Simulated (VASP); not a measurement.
# GaAs (Imm2) in VASP: single point with PBEsol

Aim: the single point of GaAs with PBEsol.

All numbers are computed with VASP 6.6.1; they aren't measurements. Logs are shortened: lines on timing, memory, paths and dates and some standing lists are left out, and cuts for length are marked.

## (1) The cell of the first run

It takes space group Imm2 (No. 44, orthorhombic). The conventional cell has a = 3.983 Å, b = 4.016 Å, c = 5.633 Å, α = 90.00°, β = 90.00°, γ = 90.00°. Within 3.2 Å of Ga (site symmetry mm2) lie 4 As at 2.44 to 2.45 Å. As (site symmetry mm2) has 4 Ga at 2.44 to 2.45 Å within 3.2 Å.

## (2) Single point, PBEsol

INCAR reads:

```
SYSTEM = GaAs
PREC = Accurate
ENCUT = 400
EDIFF = 1E-6
ISMEAR = -1
SIGMA = 0.05
LREAL = .FALSE.
LASPH = .TRUE.
NELM = 120
ALGO = Normal
ISIF = 2
LWAVE = .FALSE.
LCHARG = .FALSE.
GGA = PS
NBANDS = 26
GGA_COMPAT = .FALSE.
```

KPOINTS reads:

```
Automatic mesh
0
G
  6 4 6
  0 0 0
```

POSCAR reads:

```
GaAs
1.0
    2.8166860000     -2.8166860000      0.0000000000
    0.0000000000      0.0000000000      5.6333730000
   -2.8399850000     -2.8399850000      0.0000000000
Ga As
2 2
Direct
    0.0000000000      0.0000000000      0.0000000000
    0.5000000000      0.5000000000      0.5000000000
    0.0000000000      0.2500000000      0.5000000000
    0.5000000000      0.7500000000      0.0000000000
```

Potentials or basis: VASP PAW PBE potentials, release 64 (Ga_d, As).

Command:

```sh
> cat potpaw_PBE.64/Ga_d/POTCAR potpaw_PBE.64/As/POTCAR > POTCAR
> mpirun -np 1 vasp_std > vasp.out
```

OUTCAR:

```text
SYSTEM = GaAs
   PREC = Accurate
   ENCUT = 400
   EDIFF = 1E-6
   ISMEAR = -1
   LREAL = .FALSE.
   LASPH = .TRUE.
   NELM = 120
   ISIF = 2
   GGA = PS

 ion  position               nearest neighbor table
   1  0.000  0.000  0.000-   4 2.44   4 2.44   3 2.45   3 2.45
   2  0.500  0.500  0.500-   3 2.44   3 2.44   4 2.45   4 2.45
   3  0.000  0.250  0.500-   2 2.44   2 2.44   1 2.45   1 2.45
   4  0.500  0.750  0.000-   1 2.44   1 2.44   2 2.45   2 2.45

  LATTYP: Found a simple orthorhombic cell.
 ALAT       =     3.9833955421
 B/A-ratio  =     1.0082717775
 C/A-ratio  =     1.4142138134

  Lattice vectors:

 A1 = (  -2.8166860000,   2.8166860000,   0.0000000000)
 A2 = (  -2.8399850000,  -2.8399850000,   0.0000000000)
 A3 = (   0.0000000000,   0.0000000000,   5.6333730000)

Analysis of symmetry for initial positions (statically):
=====================================================================
 Subroutine PRICEL returns following result:

  LATTYP: Found a body centered orthorhombic cell.
 ALAT       =     3.9833955421
 B/A-ratio  =     1.0082717775
 C/A-ratio  =     1.4142138134

  Lattice vectors:

 A1 = (  -0.0116495000,  -2.8283355000,   2.8166865000)
 A2 = (   0.0116495000,   2.8283355000,   2.8166865000)
 A3 = (  -2.8283355000,  -0.0116495000,  -2.8166865000)

   2 primitive cells build up your supercell.

 Routine SETGRP: Setting up the symmetry group for a
 simple orthorhombic supercell.

 Subroutine GETGRP returns: Found  4 space group operations
 (whereof  4 operations were pure point group operations)
 out of a pool of  8 trial point group operations.

The static configuration has the point symmetry C_2v.

Analysis of symmetry for dynamics (positions and initial velocities):
=====================================================================
 Subroutine PRICEL returns following result:

  LATTYP: Found a body centered orthorhombic cell.
 ALAT       =     3.9833955421
 B/A-ratio  =     1.0082717775
 C/A-ratio  =     1.4142138134

  Lattice vectors:

 A1 = (  -0.0116495000,  -2.8283355000,   2.8166865000)
 A2 = (   0.0116495000,   2.8283355000,   2.8166865000)
 A3 = (  -2.8283355000,  -0.0116495000,  -2.8166865000)

   2 primitive cells build up your supercell.

 Routine SETGRP: Setting up the symmetry group for a
 simple orthorhombic supercell.

 Subroutine GETGRP returns: Found  4 space group operations
 (whereof  4 operations were pure point group operations)
 out of a pool of  8 trial point group operations.

The dynamic configuration has the point symmetry C_2v.

 Subroutine INISYM returns: Found  4 space group operations
 (whereof  4 operations are pure point group operations),
 and found     2 'primitive' translations

----------------------------------------------------------------------------------------

                                     Primitive cell

  volume of cell :      45.0633

  direct lattice vectors                    reciprocal lattice vectors
    -0.011649500 -2.828335500  2.816686500    -0.176057268 -0.176057268  0.177513543
     0.011649500  2.828335500  2.816686500    -0.177513574  0.177513574  0.177513543
    -2.828335500 -0.011649500 -2.816686500    -0.353570842  0.001456307  0.000000000

  length of vectors
     3.991658834  3.991658834  3.991658834     0.305783226  0.307462512  0.353573842

  position of ions in fractional coordinates (direct lattice)
     0.000000000  0.000000000  0.000000000
     0.750000000  0.250000000  0.500000000

  ion indices of the primitive-cell ions
   primitive index   ion index
                 1           1
                 2           3

----------------------------------------------------------------------------------------

 KPOINTS: Automatic mesh

Automatic generation of k-mesh.
 Grid dimensions read from file:
 generate k-points for:    6    4    6

 Generating k-lattice:

  Cartesian coordinates                     Fractional coordinates (reciprocal lattice)
     0.029585596 -0.029585596  0.000000000     0.166666667  0.000000000  0.000000000
     0.000000000  0.000000000  0.044378386     0.000000000  0.250000000  0.000000000
    -0.029342878 -0.029342878  0.000000000     0.000000000  0.000000000  0.166666667

  Length of vectors
     0.041840351  0.044378386  0.041497096

  Shift w.r.t. Gamma in fractional coordinates (k-lattice)
     0.000000000  0.000000000  0.000000000

 Subroutine IBZKPT returns following result:
 ===========================================

 Found     48 irreducible k-points:

 Following reciprocal coordinates:
            Coordinates               Weight
  0.000000  0.000000  0.000000      1.000000
  0.166667  0.000000  0.000000      2.000000
  0.333333  0.000000  0.000000      2.000000
  0.500000  0.000000  0.000000      1.000000
  0.000000  0.250000  0.000000      2.000000
  0.166667  0.250000  0.000000      4.000000
[... 16 lines left out ...]
  0.333333  0.500000  0.166667      4.000000
  0.500000  0.500000  0.166667      2.000000
 [... further k-points ...]
   k-points           NKPTS =     48   k-points in BZ     NKDIM =     48   number of bands    NBANDS=     26
   number of dos      NEDOS =    301   number of ions     NIONS =      4
   total plane-waves  NPLWV =  31360
   dimension x,y,z NGX =    28 NGY =   40 NGZ =   28
   dimension x,y,z NGXF=    56 NGYF=   80 NGZF=   56
   ions per type =               2   2
   NGX,Y,Z   is equivalent  to a cutoff of  11.69, 11.80, 11.59 a.u.
   NGXF,Y,Z  is equivalent  to a cutoff of  23.37, 23.61, 23.18 a.u.
 SYSTEM =  GaAs
   PREC   = accura    normal or accurate (medium, high low for compatibility)
   ISTART =      0    job   : 0-new  1-cont  2-samecut
   ICHARG =      2    charge: 1-file 2-atom 10-const
   ISPIN  =      1    spin polarized calculation?
   LNONCOLLINEAR =      F non collinear calculations
   LSORBIT =      F    spin-orbit coupling
   LASPH  =      T    aspherical Exc in radial PAW
   ENCUT  =  400.0 eV  29.40 Ry    5.42 a.u.   6.50  9.19  6.55*2*pi/ulx,y,z
   NELM   =    120;   NELMIN=  2; NELMDL= -5     # of ELM steps
   EDIFF  = 0.1E-05   stopping-criterion for ELM
   LREAL  =      F    real-space projection
   EDIFFG = 0.1E-04   stopping-criterion for IOM
   NSW    =      0    number of steps for IOM
   IBRION =     -1    ionic relax: 0-MD 1-quasi-New 2-CG
   NFREE  =      0    steps in history (QN), initial steepest desc. (CG)
   ISIF   =      2    stress and relaxation
   ISYM   =      2    0-nonsym 1-usesym 2-fastsym
   POTIM  = 0.5000    time-step for ionic-motion
   TEBEG  =    0.0;   TEEND  =   0.0 temperature during run
   PSTRESS=    0.0 pullay stress
   NELECT =      36.0000    total number of electrons
   NUPDOWN=      -1.0000    fix difference up-down
   EMIN   =  10.00;   EMAX   =-10.00  energy-range for DOS
   EFERMI =   0.00;   METHOD = LEGACY
   ISMEAR =    -1;   SIGMA  =   0.05  broadening in eV -4-tet -1-fermi 0-gaus
   EFERMI_NEDOS =   21; number of points for ismear=-14 and -15
   IALGO  =     38    algorithm
   IMIX   =      4    mixing-type and parameters
     AMIX     =   0.40;   BMIX     =  1.00
     AMIX_MAG =   1.60;   BMIX_MAG =  1.00
  volume/ion in A,a.u.               =      22.53       152.05
  Fermi-wavevector in a.u.,A,eV,Ry     =   1.205659  2.278366 19.777630  1.453615
  Thomas-Fermi vector in A             =   2.341349
   LORBIT       =      0    0 simple, 1 ext, 2 COOP (PROOUT), +10 PAW based schemes
   GGA     = PS    functional components
   LHFCALC =     F    Hartree Fock is set to
   AEXX    =    0.0000 exact exchange contribution
   IVDW    =     0    specifies the selected vdW correction
   LEPSILON=     F    determine dielectric tensor
   LRPA    =     F    only Hartree local field effects (RPA)
 non-spin polarized calculation
  energy-cutoff  :      400.00
  volume of cell :       90.13
 maximum number of plane-waves:      1666
 NGX is ok and might be reduce to    28
   NGX = 13   NGY = 19   NGZ = 13

 number of electron      36.0000003 magnetization

 Free energy of the ion-electron system (eV)
  ---------------------------------------------------
  ext. energy  EPLUGINS =         0.00000000
  ---------------------------------------------------
  free energy    TOTEN  =       -18.16103167 eV

  energy without entropy =      -18.16090082  energy(sigma->0) =      -18.16096624

 E-fermi :   4.0986     XC(G=0):  -9.7834

 val. band max:        3.8444662895   @ k =   0.0000   0.0000   0.0000
 cond. band min:       4.3041024882   @ k =   0.0000   0.0000   0.0000
 fundamental gap:      0.4596361987
 Fermi energy:         4.0986273354

 k-point     1 :       0.0000    0.0000    0.0000
  band No.  band energies     occupation
      1     -11.0642      2.00000
      2     -10.9521      2.00000
      3     -10.9504      2.00000
      4     -10.9494      2.00000
      5     -10.9018      2.00000
      6     -10.8990      2.00000
[... 18 lines left out ...]
     25      11.2280      0.00000
     26      13.9310      0.00000

 k-point     2 :       0.1667    0.0000    0.0000
  band No.  band energies     occupation
      1     -11.0585      2.00000
      2     -10.9691      2.00000
      3     -10.9467      2.00000
      4     -10.9433      2.00000
      5     -10.9099      2.00000
      6     -10.9023      2.00000
[... 18 lines left out ...]
     25      12.3874      0.00000
     26      12.5019      0.00000

 k-point     3 :       0.3333    0.0000    0.0000
  band No.  band energies     occupation
      1     -11.0467      2.00000
      2     -11.0034      2.00000
      3     -10.9369      2.00000
      4     -10.9328      2.00000
      5     -10.9205      2.00000
      6     -10.9113      2.00000
[... 18 lines left out ...]
     25      10.9431      0.00000
     26      11.2983      0.00000

 k-point     4 :       0.5000    0.0000    0.0000
  band No.  band energies     occupation
      1     -11.0307      2.00000
      2     -11.0307      2.00000
      3     -10.9264      2.00000
      4     -10.9264      2.00000
      5     -10.9240      2.00000
      6     -10.9240      2.00000
[... 18 lines left out ...]
     25       9.5623      0.00000
     26       9.5623      0.00000

 k-point     5 :       0.0000    0.2500    0.0000
  band No.  band energies     occupation
      1     -11.0510      2.00000
      2     -10.9713      2.00000
      3     -10.9448      2.00000
      4     -10.9431      2.00000
      5     -10.9095      2.00000
      6     -10.9069      2.00000
[... 18 lines left out ...]
     25      11.8021      0.00000
     26      12.5428      0.00000

 k-point     6 :       0.1667    0.2500    0.0000
  band No.  band energies     occupation
      1     -11.0474      2.00000
      2     -10.9827      2.00000
      3     -10.9426      2.00000
      4     -10.9410      2.00000
      5     -10.9160      2.00000
      6     -10.9100      2.00000
[... 427 lines left out ...]
 k-point    21 :       0.0000    0.5000    0.1667
  band No.  band energies     occupation
      1     -11.0169      2.00000
      2     -11.0169      2.00000
      3     -10.9289      2.00000
      4     -10.9289      2.00000
      5     -10.9287      2.00000
      6     -10.9287      2.00000
[... 18 lines left out ...]
     25       9.8901      0.00000
     26       9.8901      0.00000

 k-point    22 :       0.1667    0.5000    0.1667
  band No.  band energies     occupation
      1     -11.0201      2.00000
      2     -11.0201      2.00000
      3     -10.9302      2.00000
      4     -10.9302      2.00000
      5     -10.9270      2.00000
      6     -10.9270      2.00000
[... 18 lines left out ...]
     25       9.9452      0.00000
     26       9.9452      0.00000

 k-point    23 :       0.3333    0.5000    0.1667
  band No.  band energies     occupation
      1     -11.0309      2.00000
      2     -11.0309      2.00000
      3     -10.9277      2.00000
      4     -10.9277      2.00000
      5     -10.9257      2.00000
      6     -10.9257      2.00000
[... 18 lines left out ...]
     25      10.9246      0.00000
     26      10.9246      0.00000

 k-point    24 :       0.5000    0.5000    0.1667
  band No.  band energies     occupation
      1     -11.0378      2.00000
      2     -11.0378      2.00000
      3     -10.9277      2.00000
      4     -10.9277      2.00000
      5     -10.9234      2.00000
      6     -10.9234      2.00000
[... 18 lines left out ...]
     25      11.7857      0.00000
     26      11.7857      0.00000

 [... further k-points ...]
[... 5 lines left out ...]
  --------------------------------------------------------------------------------------
  -------------------------------------------------------------------------------------
  Total        0.1640658      0.1640658      0.1708097     -0.3593079      0.0000000      0.0000000
  in kB        2.9165910      2.9165910      3.0364775     -6.3874038      0.0000000      0.0000000
  external PRESSURE =       2.9565532 kB  Pullay stress =       0.0000000 kB

 VOLUME and BASIS-vectors are now :
 -----------------------------------------------------------------------------
  energy-cutoff  :      400.00
  volume of cell :       90.13
      direct lattice vectors                 reciprocal lattice vectors
     2.816686000 -2.816686000  0.000000000     0.177513574 -0.177513574  0.000000000
     0.000000000  0.000000000  5.633373000     0.000000000  0.000000000  0.177513543
    -2.839985000 -2.839985000  0.000000000    -0.176057268 -0.176057268  0.000000000

 POSITION                                       TOTAL-FORCE (eV/Angst)
 -----------------------------------------------------------------------------------
      0.00000      0.00000      0.00000        -0.000000      0.000000      0.061759
     -0.01165     -2.82834      2.81669        -0.000000      0.000000      0.061759
     -1.41999     -1.41999      1.40834         0.000000     -0.000000     -0.061759
      1.40834     -1.40834      4.22503         0.000000     -0.000000     -0.061759
 -----------------------------------------------------------------------------------
    total drift:                               -0.000000     -0.000000     -0.000218

  FREE ENERGIE OF THE ION-ELECTRON SYSTEM (eV)
  ---------------------------------------------------
  free  energy   TOTEN  =       -18.1610316667 eV

  energy  without entropy=      -18.1609008201  energy(sigma->0) =      -18.16096624
```

Run time: 50 s. Hardware: 1 thread of Intel Xeon 8481C, shared host; peak memory 0.22 GiB.

What came out:

```yaml
Free_energy: -18.1610 eV
Pressure: 0.3 GPa
Largest_force: 0.062 eV/Å
Band_gap_on_the_k_mesh: 0.46 eV
```

Forces on the atoms (eV/Å):
```
Ga   0.000  0.000  0.062
Ga   0.000  0.000  0.062
As   0.000  0.000 -0.062
As   0.000  0.000 -0.062
```

Caveat: semilocal functionals underestimate gaps, and a narrow one can read as zero; the PAW data sets were made with another functional, which shifts forces and pressure a little. A k mesh can miss the band edges.
